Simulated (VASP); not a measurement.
Runs of VASP 6.6.1 on FeO. The structure is that of space group Fm-3m (No. 225), or close to it. The cells are those of the table. 

| cell | gap on the mesh (eV) | pressure (GPa) | moment (μB) |
| --- | --- | --- | --- |
| a = 3.049 Å, angles 59.7°, 2 atoms | none | (a) | 4.00 |
| a = 3.070 Å, angles 59.3°, 2 atoms | none | -9.2 | 4.00 |
| a = 3.029 Å, angles 60.2°, 2 atoms | none | -5.7 | 3.99 |
| a = 3.008 Å, angles 60.7°, 2 atoms | none | -3.8 | 3.99 |

Alike in all rows: task single point; level PBEsol; potentials or basis VASP PAW PBE potentials, release 64 (Fe, O); spin collinear, ferromagnetic start; k mesh 14 × 14 × 14; cutoff (eV) 600; smearing fermi-dirac 0.1 eV.

Question: Fill in the values left out.

Answer: (a) -7.5.

Caveats: the cell stands under tension; the PAW data sets were made with another functional, which shifts forces and pressure a little; a cell with one magnetic atom can't hold antiferromagnetic order, which such compounds often take; semilocal functionals often make such compounds metallic where correlation or magnetic order opens a gap, which also shifts bond lengths.

A gap of «none» marks levels without a gap at the run's occupations.

Timing: 4 timed runs behind this (PBEsol single point; inputs of 2 atoms) took 2 to 4 min of wall time each, on one MPI rank of virtual AMD Turin. Launch command: `mpirun -np 1 vasp_std > vasp.out`. The hosts were shared, so the times are rough.
